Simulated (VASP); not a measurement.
ErTl3Br:

```
Er Tl Br
1.0
     4.30913    0.00000    0.00000
     0.00000    4.30913    0.00000
     0.00000    0.00000    9.09434
Er Tl Br
1 3 1
Cartesian
  0.0000 0.0000 0.0000
  2.1546 2.1546 1.5151
  2.1546 2.1546 7.5793
  2.1546 2.1546 4.5472
  0.0000 0.0000 4.5472
```

The cell was generated, and may not be a known phase.

| Item | Value |
| --- | --- |
| Program | VASP 6.6.1 |
| Task | relaxation of cell and atoms |
| Functional | PBE |
| Potentials or basis | VASP PAW PBE potentials, release 64 (Er_3, Tl_d, Br), 4f in core |
| Cutoff | 500 eV |
| k mesh | 10 × 10 × 4 |
| Occupations | gaussian, width 0.1 eV |
| Spin | no spin polarisation |

At the start: pressure 0.2 GPa; volume 33.77 Å³/atom.

Problem. Where does the relaxation end?

Solution. Over 9 steps the energy falls by 10.9 meV/atom and the volume is 34.20 Å³/atom (+1.3 %); space group P4/mmm (No. 123, to 0.1 Å) before and after.

The path:
```tsv
step	energy change (eV)	largest force (eV/Å)	pressure (GPa)	volume (Å³)
1	0.0000	0.1580	0.20	168.87
2	-0.0333	0.1071	0.07	169.89
3	-0.0531	0.0515	-0.03	171.23
4	-0.0538	0.0427	-0.04	171.50
5	-0.0538	0.0413	-0.04	171.55
6	-0.0541	0.0325	-0.01	171.28
7	-0.0543	0.0176	0.03	170.82
8	-0.0543	0.0130	0.05	170.68
9	-0.0544	0.0047	-0.02	171.01
```

Final structure:
```
CELL_PARAMETERS angstrom
4.23757 0.00000 0.00000
0.00000 4.23757 0.00000
0.00000 0.00000 9.52309
ATOMIC_POSITIONS crystal
Er 0.00000 0.00000 0.00000
Tl 0.50000 0.50000 0.17018
Tl 0.50000 0.50000 0.82982
Tl 0.50000 0.50000 0.50000
Br 0.00000 0.00000 0.50000
```

Caveat: an odd number of electrons without spin polarisation forces a metal; a magnetic or distorted state may lie lower; the run has no spin polarisation.

Time and hardware: the PBE cell relaxation behind this (5 atoms in its input) needed 17 min of wall time on one MPI rank of Intel Xeon 6975P-C (Granite Rapids). Launch command: `mpirun -np 1 vasp_std > vasp.out`. The host was shared with other jobs, which can slow a run.
